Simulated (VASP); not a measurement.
Set up this calculation in VASP 6.6.1, as the native input.

```yaml
Task: electric field gradients
Functional: PBE
Potentials_or_basis: VASP PAW PBE potentials, release 64 (Na_pv)
Cutoff: 520 eV
k_mesh: 10 × 10 × 10
Occupations: fermi-dirac, width 0.03 eV
Spin: no spin polarisation
Dipole_correction: no
Further_INCAR_settings: ALGO = Normal; EDIFF = 1e-08; NBANDS = 14
```

The structure of Na lies in POSCAR:

```
Na
1.0
    0.0000000000      3.7619554434      3.7619554434
    3.7619554434      0.0000000000      3.7619554434
    3.7619554434      3.7619554434      0.0000000000
Na
2
Direct
    0.0000000000      0.0000000000      0.0000000000
    0.2500000000      0.2500000000      0.2500000000
```

This isn't the form of Na at room conditions, which is bcc.

One way to write it, as run:

INCAR

```
PREC = Accurate
ENCUT = 520
EDIFF = 1E-8
ISMEAR = -1
SIGMA = 0.03
LREAL = False
LASPH = True
NELM = 100
ALGO = Normal
ISIF = 2
LWAVE = False
LCHARG = False
GGA = PE
LEFG = True
NBANDS = 14
```

KPOINTS

```
Automatic mesh
0
Gamma
  10 10 10
```

Potentials or basis: VASP PAW PBE potentials, release 64 (Na_pv).

The run is started by

```console
$ cat potpaw_PBE.64/Na_pv/POTCAR > POTCAR
$ mpirun -np 1 vasp_std > vasp.out
```

Results of the run:

```
Pressure                                : 0.1 GPa
Band gap on the k mesh                  : zero (bands 7 and 8 overlap by 0.68 eV)
Largest electric field gradient by atom : under 0.05 V/Å² on every atom
```

It took 48 s on 1 thread of Intel Xeon 8481C (shared host), peak memory 0.24 GiB.
